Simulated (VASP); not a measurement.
A run of VASP 6.6.1 is set up as follows.

INCAR

```
SYSTEM = Ni
ALGO     = Normal         ! electronic algorithm
EDIFF    = 1E-6           ! SCF threshold, eV
ENCUT    = 600            ! plane-wave cutoff, eV
GGA_COMPAT= .FALSE.      
ISIF     = 2              ! what is computed and relaxed
ISMEAR   = -1             ! smearing method
LASPH    = .TRUE.         ! aspherical terms in the spheres
LCHARG   = .FALSE.        ! write CHGCAR
LREAL    = .FALSE.        ! projectors in reciprocal space
LWAVE    = .FALSE.        ! write WAVECAR
NBANDS   = 11             ! bands
NELM     = 120            ! most SCF steps
PREC     = Accurate       ! precision mode
SIGMA    = 0.1            ! smearing width, eV
```

Contents of KPOINTS:

```
k-points
0
G
  15 15 15
  0 0 0
```

Contents of POSCAR:

```
Ni
1.0
    0.0000000000      1.7725500000      1.7725500000
    1.7725500000      0.0000000000      1.7725500000
    1.7725500000      1.7725500000      0.0000000000
Ni
1
Direct
    0.0000000000      0.0000000000      0.0000000000
```

Potentials or basis: VASP PAW LDA potentials, release 64 (Ni).

Command:

```sh
$ cat potpaw_LDA.64/Ni/POTCAR > POTCAR
$ mpirun -np 1 vasp_std > vasp.out
```

Task: Predict the band gap on the k mesh.

Result: Zero (band 5 reaches 8.68 eV, above the bottom of band 6 at 7.78 eV).

Task: Estimate the pressure.

Result: -21.0 GPa.

Caveat: the run has no spin polarisation. Spin polarisation is off, so any magnetic state and its effect on volume and gap are missing.

Time and hardware: the LDA single point behind this needed 14 s of wall time on one MPI rank of Intel Xeon Platinum 8488C (Sapphire Rapids). The host was shared with other jobs, which can slow a run.
